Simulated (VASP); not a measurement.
Here is a VASP 6.6.1 calculation.

The input POSCAR:

```
Sr
1.0
    0.0000000000      3.1020190703      3.1020190703
    3.1020190703      0.0000000000      3.1020190703
    3.1020190703      3.1020190703      0.0000000000
Sr
1
Direct
    0.0000000000      0.0000000000      0.0000000000
```

Contents of INCAR.step1:

```
SYSTEM = Sr
PREC     = Accurate       ! precision mode
ENCUT    = 520            ! plane-wave cutoff, eV
EDIFF    = 1E-5           ! SCF threshold, eV
ISMEAR   = -1             ! smearing method
SIGMA    = 0.05           ! smearing width, eV
LREAL    = .False.        ! projectors in reciprocal space
LASPH    = .True.         ! aspherical terms in the spheres
NELM     = 60             ! most SCF steps
ALGO     = Normal         ! electronic algorithm
ISIF     = 2              ! what is computed and relaxed
LWAVE    = .True.         ! write WAVECAR
LCHARG   = .False.        ! write CHGCAR
GGA      = PE             ! functional
NBANDS   = 11             ! bands
```

INCAR.step2

```
SYSTEM = Sr
PREC     = Accurate       ! precision mode
ENCUT    = 520            ! plane-wave cutoff, eV
EDIFF    = 1E-7           ! SCF threshold, eV
ISMEAR   = -1             ! smearing method
SIGMA    = 0.05           ! smearing width, eV
LREAL    = .False.        ! projectors in reciprocal space
LASPH    = .True.         ! aspherical terms in the spheres
NELM     = 60             ! most SCF steps
ALGO     = Normal         ! electronic algorithm
ISIF     = 2              ! what is computed and relaxed
LWAVE    = .False.        ! write WAVECAR
LCHARG   = .False.        ! write CHGCAR
GGA      = PE             ! functional
LHFCALC  = .True.         ! exact exchange
AEXX     = 0.25           ! exact-exchange fraction
PRECFOCK = Normal       
ISTART   = 1            
NBANDS   = 11             ! bands
```

KPOINTS

```
Automatic mesh
0
Gamma
  4 4 4
  0 0 0
```

Potentials or basis: VASP PAW PBE potentials, release 64 (Sr_sv).

The run is started by

```sh
$ cat potpaw_PBE.64/Sr_sv/POTCAR > POTCAR
$ cp INCAR.step1 INCAR
$ mpirun -np 1 vasp_std > vasp.out
$ cp INCAR.step2 INCAR
$ mpirun -np 1 vasp_std > vasp.out
```

(1) What does it give for the band gap on the k mesh?

(2) Estimate the pressure.

## Answers

(1) zero (bands 5 and 6 overlap by 0.83 eV).

(2) -0.4 GPa.

Caveat: the k points lie up to 0.44 Å⁻¹ apart, too coarse for converged energies and pressures of a metal; the PAW data sets were made with another functional, which shifts forces and pressure a little.

Run time: the PBE0 single point behind this took 3.9 min of wall time on one MPI rank of Intel Xeon Platinum 8488C (Sapphire Rapids). The host was shared with other jobs, which can slow a run.
